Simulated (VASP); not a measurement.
Here is a VASP 6.6.1 calculation.

Contents of INCAR:

```
  ALGO = Normal
  EDIFF = 1E-6
  ENCUT = 520
  GGA = PE
  ISIF = 2
  ISMEAR = 0
  IVDW = 12
  LASPH = True
  LCHARG = False
  LREAL = False
  LWAVE = False
  NBANDS = 35
  NELM = 60
  PREC = Accurate
  SIGMA = 0.05
```

Contents of KPOINTS:

```
k-points
0
Gamma
  9 9 2
```

Contents of POSCAR:

```
WSe2
1.0
    3.2790216039      0.0000000000      0.0000000000
   -1.6395108019      2.8397160085      0.0000000000
    0.0000000000      0.0000000000     12.7878979243
W Se
2 4
Direct
    0.3826340379      0.7652680758      0.2500000000
    0.6666666667      0.3333333333      0.7500000000
    0.3333333333      0.6666666667      0.6182859564
    0.6666666667      0.3333333333      0.1182859564
    0.3333333333      0.6666666667      0.8817140436
    0.6666666667      0.3333333333      0.3817140436
```

Potentials or basis: VASP PAW PBE potentials, release 64 (W_sv, Se).

Command:

```console
$ cat potpaw_PBE.64/W_sv/POTCAR potpaw_PBE.64/Se/POTCAR > POTCAR
$ mpirun -np 1 vasp_std > vasp.out
```

Q: Predict the dispersion energy per atom.

A: -0.476 eV.

Q: Estimate the band gap on the k mesh.

A: 1.02 eV (least direct gap 1.42 eV).

Q: What does it give for the largest force?

A: 5.407 eV/Å.

Q: Predict the pressure.

A: 2.8 GPa.

Forces in eV/Å, atoms in the order of the input:
```
W    0.000 -5.407  0.000
W    0.000  0.016  0.000
Se   0.000  0.020 -0.049
Se   0.000  2.676 -1.035
Se   0.000  0.020  0.049
Se   0.000  2.676  1.035
```

Caveat: the cell differs from its parent crystal (atom 1 (W) moved by -0.000 Å along [1 0 0] and +0.280 Å along [1 2 0]); the stress differs along the axes, from -1 to 5 GPa; spin-orbit coupling is left out, which moves the levels of the heavy elements; forces of over 1 eV/Å act on the atoms, so gaps and moduli don't describe the material at rest. A k mesh can miss the band edges.

Run time: the PBE+D3(BJ) single point behind this (6 atoms in its input) took 77 s of wall time on one MPI rank of Intel Xeon 6975P-C (Granite Rapids). The host was shared, so the time is rough.
